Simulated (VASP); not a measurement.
# Nb2SnTe3 (P4mm) in VASP: relaxation of cell and atoms with PBE

Aim: the relaxation of cell and atoms of Nb2SnTe3 with PBE.

Everything below comes from runs of VASP 6.6.1. Logs are shortened: lines on timing, memory, paths and dates and some standing lists are left out, and cuts for length are marked.

## (1) The cell of the first run

The structure is tetragonal, space group P4mm (No. 99). The conventional cell has a = 4.438 Å, b = 4.438 Å, c = 7.582 Å, α = 90.00°, β = 90.00°, γ = 90.00°. Within 3.7 Å of Nb (site symmetry 4mm) lie 5 Te at 2.84 to 2.88 Å and 4 Sn at 3.31 Å. Nb (site symmetry 4mm) has 8 Te at 2.85 to 3.34 Å and 1 Sn at 2.97 Å within 3.8 Å. Sn (site symmetry 4mm) has 5 Nb at 2.97 to 3.31 Å and 8 Te at 3.59 to 3.63 Å within 3.9 Å. Within 3.7 Å of Te (site symmetry 2mm) lie 4 Nb at 2.84 to 2.85 Å and 6 Te at 3.14 to 3.67 Å and 2 Sn at 3.59 Å. Te (site symmetry 4mm) has 5 Nb at 2.88 to 3.34 Å and 4 Sn at 3.63 Å and 4 Te at 3.67 Å within 3.8 Å.

The cell was generated, and may not be a known phase.

## (2) Relaxation of cell and atoms, PBE

File INCAR:

```
  ALGO = Normal
  EDIFF = 1E-7
  EDIFFG = -0.01
  ENCUT = 600
  GGA = PE
  IBRION = 2
  ISIF = 3
  ISMEAR = 0
  LASPH = T
  LCHARG = F
  LREAL = F
  LWAVE = F
  NELM = 100
  NSW = 100
  PREC = Accurate
  SIGMA = 0.1
```

File KPOINTS:

```
k-points
0
Gamma
  8 8 6
```

File POSCAR:

```
Nb2SnTe3
1.0
    4.4382482018      0.0000000000      0.0000000000
    0.0000000000      4.4382482018      0.0000000000
    0.0000000000      0.0000000000      7.5815458859
Nb Sn Te
2 1 3
Direct
    0.5000000000      0.5000000000      0.7633930844
    0.0000000000      0.0000000000      0.2331369693
    0.0000000000      0.0000000000      0.6249139242
    0.5000000000      0.0000000000      0.9974616582
    0.0000000000      0.5000000000      0.9974616582
    0.5000000000      0.5000000000      0.3836317458
```

Potentials or basis: VASP PAW PBE potentials, release 64 (Nb_sv, Sn_d, Te).

Command:

```sh
cat potpaw_PBE.64/Nb_sv/POTCAR potpaw_PBE.64/Sn_d/POTCAR potpaw_PBE.64/Te/POTCAR > POTCAR
mpirun -np 1 vasp_std > vasp.out
```

OUTCAR:

```text
EDIFF = 1E-7
   EDIFFG = -0.01
   ENCUT = 600
   GGA = PE
   IBRION = 2
   ISIF = 3
   ISMEAR = 0
   LASPH = T
   LREAL = F
   NELM = 100
   NSW = 100
   PREC = Accurate

 ion  position               nearest neighbor table
   1  0.500  0.500  0.763-   4 2.84   5 2.84   4 2.84   5 2.84   6 2.88   3 3.31   3 3.31   3 3.31
                             3 3.31
   2  0.000  0.000  0.233-   4 2.85   5 2.85   5 2.85   4 2.85   3 2.97   6 3.34   6 3.34   6 3.34
                             6 3.34
   3  0.000  0.000  0.625-   2 2.97   1 3.31   1 3.31   1 3.31   1 3.31   5 3.59   5 3.59   4 3.59
                             4 3.59   6 3.63   6 3.63   6 3.63   6 3.63
   4  0.500  0.000  0.997-   1 2.84   1 2.84   2 2.85   2 2.85   5 3.14   5 3.14   5 3.14   5 3.14
                             3 3.59   3 3.59   6 3.67   6 3.67
   5  0.000  0.500  0.997-   1 2.84   1 2.84   2 2.85   2 2.85   4 3.14   4 3.14   4 3.14   4 3.14
                             3 3.59   3 3.59   6 3.67   6 3.67
   6  0.500  0.500  0.384-   1 2.88   2 3.34   2 3.34   2 3.34   2 3.34   3 3.63   3 3.63   3 3.63
                             3 3.63   5 3.67   5 3.67   4 3.67   4 3.67

  LATTYP: Found a simple tetragonal cell.
 ALAT       =     4.4382482018
 C/A-ratio  =     1.7082293601

  Lattice vectors:

 A1 = (   4.4382482018,   0.0000000000,   0.0000000000)
 A2 = (   0.0000000000,   4.4382482018,   0.0000000000)
 A3 = (   0.0000000000,   0.0000000000,   7.5815458859)

Analysis of symmetry for initial positions (statically):
=====================================================================
 Subroutine PRICEL returns:
 Original cell was already a primitive cell.

 Routine SETGRP: Setting up the symmetry group for a
 simple tetragonal supercell.

 Subroutine GETGRP returns: Found  8 space group operations
 (whereof  8 operations were pure point group operations)
 out of a pool of 16 trial point group operations.

The static configuration has the point symmetry C_4v.

Analysis of symmetry for dynamics (positions and initial velocities):
=====================================================================
 Subroutine PRICEL returns:
 Original cell was already a primitive cell.

 Routine SETGRP: Setting up the symmetry group for a
 simple tetragonal supercell.

 Subroutine GETGRP returns: Found  8 space group operations
 (whereof  8 operations were pure point group operations)
 out of a pool of 16 trial point group operations.

The dynamic configuration has the point symmetry C_4v.

 Subroutine INISYM returns: Found  8 space group operations
 (whereof  8 operations are pure point group operations),
 and found     1 'primitive' translations

----------------------------------------------------------------------------------------

                                     Primitive cell

  volume of cell :     149.3416

  direct lattice vectors                    reciprocal lattice vectors
     4.438248202  0.000000000  0.000000000     0.225314123  0.000000000  0.000000000
     0.000000000  4.438248202  0.000000000     0.000000000  0.225314123  0.000000000
     0.000000000  0.000000000  7.581545886     0.000000000  0.000000000  0.131899221

  length of vectors
     4.438248202  4.438248202  7.581545886     0.225314123  0.225314123  0.131899221

  position of ions in fractional coordinates (direct lattice)
     0.500000000  0.500000000  0.763393084
     0.000000000  0.000000000  0.233136969
     0.000000000  0.000000000  0.624913924
     0.500000000  0.000000000  0.997461658
     0.000000000  0.500000000  0.997461658
     0.500000000  0.500000000  0.383631746

  ion indices of the primitive-cell ions
   primitive index   ion index
                 1           1
                 2           2
                 3           3
                 4           4
                 5           5
                 6           6

----------------------------------------------------------------------------------------

 KPOINTS: k-points

Automatic generation of k-mesh.
 Grid dimensions read from file:
 generate k-points for:    8    8    6

 Generating k-lattice:

  Cartesian coordinates                     Fractional coordinates (reciprocal lattice)
     0.028164265  0.000000000  0.000000000     0.125000000  0.000000000  0.000000000
     0.000000000  0.028164265  0.000000000     0.000000000  0.125000000  0.000000000
     0.000000000  0.000000000  0.021983204     0.000000000  0.000000000  0.166666667

  Length of vectors
     0.028164265  0.028164265  0.021983204

  Shift w.r.t. Gamma in fractional coordinates (k-lattice)
     0.000000000  0.000000000  0.000000000

 Subroutine IBZKPT returns following result:
 ===========================================

 Found     60 irreducible k-points:

 Following reciprocal coordinates:
            Coordinates               Weight
  0.000000  0.000000  0.000000      1.000000
  0.125000  0.000000  0.000000      4.000000
  0.250000  0.000000  0.000000      4.000000
  0.375000  0.000000  0.000000      4.000000
  0.500000  0.000000  0.000000      2.000000
  0.125000  0.125000  0.000000      4.000000
[... 16 lines left out ...]
  0.375000  0.125000  0.166667     16.000000
  0.500000  0.125000  0.166667      8.000000
 [... further k-points ...]
   k-points           NKPTS =     60   k-points in BZ     NKDIM =     60   number of bands    NBANDS=     34
   number of dos      NEDOS =    301   number of ions     NIONS =      6
   total plane-waves  NPLWV =  82944
   dimension x,y,z NGX =    36 NGY =   36 NGZ =   64
   dimension x,y,z NGXF=    72 NGYF=   72 NGZF=  128
   ions per type =               2   1   3
   NGX,Y,Z   is equivalent  to a cutoff of  13.48, 13.48, 14.03 a.u.
   NGXF,Y,Z  is equivalent  to a cutoff of  26.97, 26.97, 28.07 a.u.
 SYSTEM =  unknown system
   PREC   = accura    normal or accurate (medium, high low for compatibility)
   ISTART =      0    job   : 0-new  1-cont  2-samecut
   ICHARG =      2    charge: 1-file 2-atom 10-const
   ISPIN  =      1    spin polarized calculation?
   LNONCOLLINEAR =      F non collinear calculations
   LSORBIT =      F    spin-orbit coupling
   LASPH  =      T    aspherical Exc in radial PAW
   ENCUT  =  600.0 eV  44.10 Ry    6.64 a.u.   8.86  8.86 15.14*2*pi/ulx,y,z
   NELM   =    100;   NELMIN=  2; NELMDL= -5     # of ELM steps
   EDIFF  = 0.1E-06   stopping-criterion for ELM
   LREAL  =      F    real-space projection
   EDIFFG = -.1E-01   stopping-criterion for IOM
   NSW    =    100    number of steps for IOM
   IBRION =      2    ionic relax: 0-MD 1-quasi-New 2-CG
   NFREE  =      1    steps in history (QN), initial steepest desc. (CG)
   ISIF   =      3    stress and relaxation
   ISYM   =      2    0-nonsym 1-usesym 2-fastsym
   POTIM  = 0.5000    time-step for ionic-motion
   TEBEG  =    0.0;   TEEND  =   0.0 temperature during run
   PSTRESS=    0.0 pullay stress
   NELECT =      58.0000    total number of electrons
   NUPDOWN=      -1.0000    fix difference up-down
   EMIN   =  10.00;   EMAX   =-10.00  energy-range for DOS
   EFERMI =   0.00;   METHOD = LEGACY
   ISMEAR =     0;   SIGMA  =   0.10  broadening in eV -4-tet -1-fermi 0-gaus
   EFERMI_NEDOS =   21; number of points for ismear=-14 and -15
   IALGO  =     38    algorithm
   IMIX   =      4    mixing-type and parameters
     AMIX     =   0.40;   BMIX     =  1.00
     AMIX_MAG =   1.60;   BMIX_MAG =  1.00
  volume/ion in A,a.u.               =      24.89       167.97
  Fermi-wavevector in a.u.,A,eV,Ry     =   1.194420  2.257127 19.410614  1.426640
  Thomas-Fermi vector in A             =   2.330411
   LORBIT       =      0    0 simple, 1 ext, 2 COOP (PROOUT), +10 PAW based schemes
   GGA     = PE    functional components
   LHFCALC =     F    Hartree Fock is set to
   AEXX    =    0.0000 exact exchange contribution
   IVDW    =     0    specifies the selected vdW correction
   LEPSILON=     F    determine dielectric tensor
   LRPA    =     F    only Hartree local field effects (RPA)
 conjugate gradient relaxation of ions
 non-spin polarized calculation
 Gauss-broadening in eV      SIGMA  =   0.10
  energy-cutoff  :      600.00
  volume of cell :      149.34
 maximum number of plane-waves:      5032
 NGX is ok and might be reduce to    36

--------------------------------------- Ionic step        1  -------------------------------------------

 number of electron      57.9999995 magnetization

 Free energy of the ion-electron system (eV)
  ---------------------------------------------------
  ext. energy  EPLUGINS =         0.00000000
  ---------------------------------------------------
  free energy    TOTEN  =       -32.92742544 eV

  energy without entropy =      -32.90801912  energy(sigma->0) =      -32.91772228

------------------------ aborting loop because EDIFF is reached ----------------------------------------

  FORCE on cell =-STRESS in cart. coord.  units (eV):
  Direction    XX          YY          ZZ          XY          YZ          ZX
  --------------------------------------------------------------------------------------
  -------------------------------------------------------------------------------------
  Total        0.1245280      0.1245280     -0.1431616      0.0000000     -0.0000000     -0.0000000
  in kB        1.3359701      1.3359701     -1.5358760      0.0000000     -0.0000000     -0.0000000
  external PRESSURE =       0.3786881 kB  Pullay stress =       0.0000000 kB
[... 305 lines left out ...]
  energy  without entropy=      -32.9104856804  energy(sigma->0) =      -32.92014024

--------------------------------------- Ionic step        9  -------------------------------------------

 number of electron      57.9999995 magnetization

 Free energy of the ion-electron system (eV)
  ---------------------------------------------------
  ext. energy  EPLUGINS =         0.00000000
  ---------------------------------------------------
  free energy    TOTEN  =       -32.92983672 eV

  energy without entropy =      -32.91049128  energy(sigma->0) =      -32.92016400

 E-fermi :   9.1112     XC(G=0): -10.6161

 val. band max:        9.1024682788   @ k =   0.0000   0.0000   0.0000
 cond. band min:       9.1123413379   @ k =   0.1250   0.0000   0.1667
 fundamental gap:      0.0098730592
 Fermi energy:         9.1111883842

 k-point     1 :       0.0000    0.0000    0.0000
  band No.  band energies     occupation
      1     -46.3341      2.00000
      2     -46.2598      2.00000
      3     -22.4512      2.00000
      4     -22.4512      2.00000
      5     -22.4192      2.00000
      6     -22.3459      2.00000
[... 877 lines left out ...]
     33      10.1653      0.00000
     34      10.3900      0.00000

 [... further k-points ...]
[... 5 lines left out ...]
  --------------------------------------------------------------------------------------
  -------------------------------------------------------------------------------------
  Total        0.0028749      0.0028749      0.0122588      0.0000000     -0.0000000      0.0000000
  in kB        0.0307353      0.0307353      0.1310574      0.0000000     -0.0000000      0.0000000
  external PRESSURE =       0.0641760 kB  Pullay stress =       0.0000000 kB
[... 21 lines left out ...]
  FREE ENERGIE OF THE ION-ELECTRON SYSTEM (eV)
  ---------------------------------------------------
  free  energy   TOTEN  =       -32.9298367159 eV

  energy  without entropy=      -32.9104912788  energy(sigma->0) =      -32.92016400

 reached required accuracy - stopping structural energy minimisation
```

Run time: 19 min. Hardware: 1 thread of Intel Xeon 6975P-C (Granite Rapids), shared host; peak memory 0.57 GiB.

Results:

- Free energy: -32.9298 eV
- Relaxed volume: 24.98 Å³/atom
- Relaxed cell: a = 4.450 Å, b = 4.450 Å, c = 7.568 Å, α = 90.00°, β = 90.00°, γ = 90.00°
- Space group after relaxing (to 0.1 Å): P4mm (No. 99)
- Energy gained by relaxing: 0.4 meV/atom
- Ionic steps: 9
- Pressure after relaxing: 0.0 GPa
- Largest force after relaxing: 0.004 eV/Å
- Band gap on the k mesh: zero (bands 29 and 30 overlap by 0.28 eV)

Forces on the atoms (eV/Å):
```
Nb   0.000  0.000 -0.001
Nb   0.000  0.000  0.003
Sn   0.000  0.000 -0.002
Te   0.000  0.000 -0.002
Te   0.000  0.000 -0.002
Te   0.000  0.000  0.004
```

Step by step:
```csv
step,energy change (eV),largest force (eV/Å),pressure (GPa),volume (Å³)
1,0.0000,0.1186,0.04,149.34
2,-0.0012,0.0756,0.04,149.47
3,-0.0019,0.0630,0.04,149.63
4,-0.0022,0.0311,-0.03,149.85
5,-0.0023,0.0290,-0.08,149.97
6,-0.0023,0.0318,0.10,149.72
7,-0.0024,0.0166,0.03,149.82
8,-0.0024,0.0158,0.02,149.83
9,-0.0024,0.0042,0.01,149.86
```

Final structure:
```
CELL_PARAMETERS angstrom
4.45007 0.00000 0.00000
0.00000 4.45007 0.00000
0.00000 0.00000 7.56771
ATOMIC_POSITIONS crystal
Nb 0.50000 0.50000 0.76526
Nb 0.00000 0.00000 0.23220
Sn 0.00000 0.00000 0.62228
Te 0.50000 0.00000 0.99776
Te 0.00000 0.50000 0.99776
Te 0.50000 0.50000 0.38474
```

Levels at points of the mesh, in eV from the Fermi level:
```tsv
k point	band 27	band 28	band 29	band 30	band 31	band 32
(0.00, 0.00, 0.00)	-0.83	-0.41	-0.01	-0.01	0.43	0.76
(0.50, 0.00, 0.00)	-1.33	-0.90	-0.71	0.35	0.59	0.68
(0.50, 0.50, 0.00)	-0.95	-0.50	-0.42	0.22	0.23	1.01
(0.00, 0.00, 0.50)	-0.76	-0.36	-0.07	0.11	0.33	0.65
(0.50, 0.00, 0.50)	-0.90	-0.86	-0.56	0.16	0.53	0.65
(0.50, 0.50, 0.50)	-0.90	-0.50	-0.42	0.35	0.40	0.57
```

Caveat: spin-orbit coupling is left out, which moves the levels of the heavy elements.
